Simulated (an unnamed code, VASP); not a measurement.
**Two plane-wave programs on MgZn2Te3**

```
CELL_PARAMETERS angstrom
4.47901 -0.00821 0.00105
-2.24677 3.88075 0.00108
0.00429 0.00277 21.74053
ATOMIC_POSITIONS crystal
Mg 0.33311 0.67056 0.00151
Mg 0.66871 0.33271 0.50177
Zn 0.32797 0.66740 0.33281
Zn 0.33600 0.66816 0.67075
Zn 0.66254 0.32855 0.17092
Zn 0.67152 0.33300 0.83247
Te 0.32980 0.66211 0.13106
Te 0.33605 0.66628 0.45557
Te 0.33855 0.66630 0.79329
Te 0.66097 0.33351 0.29365
Te 0.66856 0.33442 0.63110
Te 0.66621 0.33699 0.95510
```

Change from the starting cell: cell x1, atoms moved at random (sigma 0.1 Å) and cell strained at random (1.5 %), then relaxed without symmetry.

Alike in both runs: functional PBE; k mesh 3 × 3 × 1; occupations gaussian, width 0.1 eV; no spin polarisation.

The unnamed code relaxed the structure, and its values are those at the end. VASP's run is a single point on that final structure, the one shown.

|  | VASP | unnamed code |
| --- | --- | --- |
| version | VASP 6.6.1 | unnamed code |
| potentials or method | VASP PAW PBE potentials, release 64 (Mg, Zn, Te) | scalar-relativistic, plane waves, PAW |
| plane-wave cutoff (eV) | 600 | 420 |
| valence electrons in the cell | 88 | 164 |

|  | VASP | unnamed code | unnamed code less VASP |
| --- | --- | --- | --- |
| gap on the k mesh at the Fermi level (eV) | 1.19 | 1.19 | +0.004 |
| least direct gap on the mesh (eV) | 1.19 | 1.19 | +0.004 |
| pressure (GPa) | 0.2 | 0.1 | -0.02 |
| rms of the force components (eV/Å) | 0.009 | 0.008 | -0.0015 |

VASP's potentials hold 88 valence electrons a cell and the unnamed code's 164, so a difference there can come from the potentials and not from the codes.

The k mesh is coarse, so the values compare programs but aren't converged. Spin-orbit coupling is off throughout.

How long it took:

- unnamed code: 30 s of wall time on 4 threads of an Arm Neoverse V1, started by `dft run input.yaml --threads 4 --pin off --max-ram 8192MiB --backend cpu --events-out ev --progress --plain --runs-dir out`.

Each time is that of a single run on a shared host, so it is rough. The unnamed code's time covers its whole relaxation, of 4 steps. The unnamed code was a development build.
